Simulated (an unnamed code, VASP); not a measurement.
One calculation of C41O, two programs

```
CELL_PARAMETERS angstrom
7.29465 0.00000 0.00000
-3.33177 7.86203 0.00000
0.00000 0.00000 23.58096
ATOMIC_POSITIONS crystal
C 0.25009 0.16670 0.16963
C 0.25009 0.66670 0.16963
C 0.75009 0.16670 0.16963
C 0.75009 0.66670 0.16963
C 0.24991 0.33330 0.16963
C 0.24991 0.83330 0.16963
C 0.74991 0.33330 0.16963
C 0.74991 0.83330 0.16963
C 0.25009 0.41670 0.22189
C 0.25009 0.91670 0.22189
C 0.75009 0.41670 0.22189
C 0.75009 0.91670 0.22189
C 0.24991 0.08330 0.22189
C 0.24991 0.58330 0.22189
C 0.74991 0.08330 0.22189
C 0.74991 0.58330 0.22189
C 0.25001 0.16766 0.27414
C 0.25001 0.66766 0.27414
C 0.75001 0.16766 0.27414
C 0.75001 0.66766 0.27414
C 0.24999 0.33234 0.27414
C 0.24999 0.83234 0.27414
C 0.74999 0.33234 0.27414
C 0.74999 0.83234 0.27414
C 0.25006 0.41832 0.32662
C 0.25006 0.91832 0.32662
C 0.75006 0.41832 0.32662
C 0.75006 0.91832 0.32662
C 0.24994 0.08168 0.32662
C 0.24994 0.58168 0.32662
C 0.74994 0.08168 0.32662
C 0.74994 0.58168 0.32662
C 0.24988 0.17722 0.37450
C 0.24988 0.67722 0.37450
C 0.74988 0.17722 0.37450
C 0.74988 0.67722 0.37450
C 0.25012 0.32278 0.37450
C 0.25012 0.82278 0.37450
C 0.75012 0.32278 0.37450
C 0.75012 0.82278 0.37450
C 0.37488 0.55222 0.55048
O 0.37488 0.55222 0.50172
```

Alike in both runs: task single point; functional PBE; dispersion D3(BJ); k mesh 4 × 4 × 1; occupations gaussian, width 0.05 eV; no spin polarisation.

|  | VASP | unnamed code |
| --- | --- | --- |
| version | VASP 6.6.1 | unnamed code |
| potentials or method | VASP PAW PBE potentials, release 64 (C, O) | scalar-relativistic, plane waves, PAW |
| plane-wave cutoff (eV) | 520 | 420 |
| valence electrons in the cell | 170 | 170 |

|  | VASP | unnamed code | unnamed code less VASP |
| --- | --- | --- | --- |
| gap on the k mesh at the Fermi level (eV) | 0.01 | 0.01 | 0.000 |
| least direct gap on the mesh (eV) | 0.03 | 0.03 | +0.004 |
| rms of the force components (eV/Å) | 1.717 | 1.732 | +0.0143 |

Noted on VASP's run: the standard files for N, O and F lose accuracy on very short bonds.

How long it took:

|  | VASP | unnamed code |
| --- | --- | --- |
| wall time | not given | 92 s |
| run on | 1 MPI rank | 4 threads |
| processor | AMD EPYC 7R13 (Zen 3) | Arm Neoverse N1 |
| GPUs | 1 NVIDIA H100 GPU | none |
| launch command | `mpirun -np 1 vasp_std > vasp.out` | `dft run input.yaml --threads 4 --pin off --max-ram 12288MiB --backend cpu --events-out ev --progress --plain --runs-dir out` |

Each run was timed once on a shared host, so it is rough. A run may also have computed things that aren't shown. The unnamed code was a development build. These times show the scale of the cost.
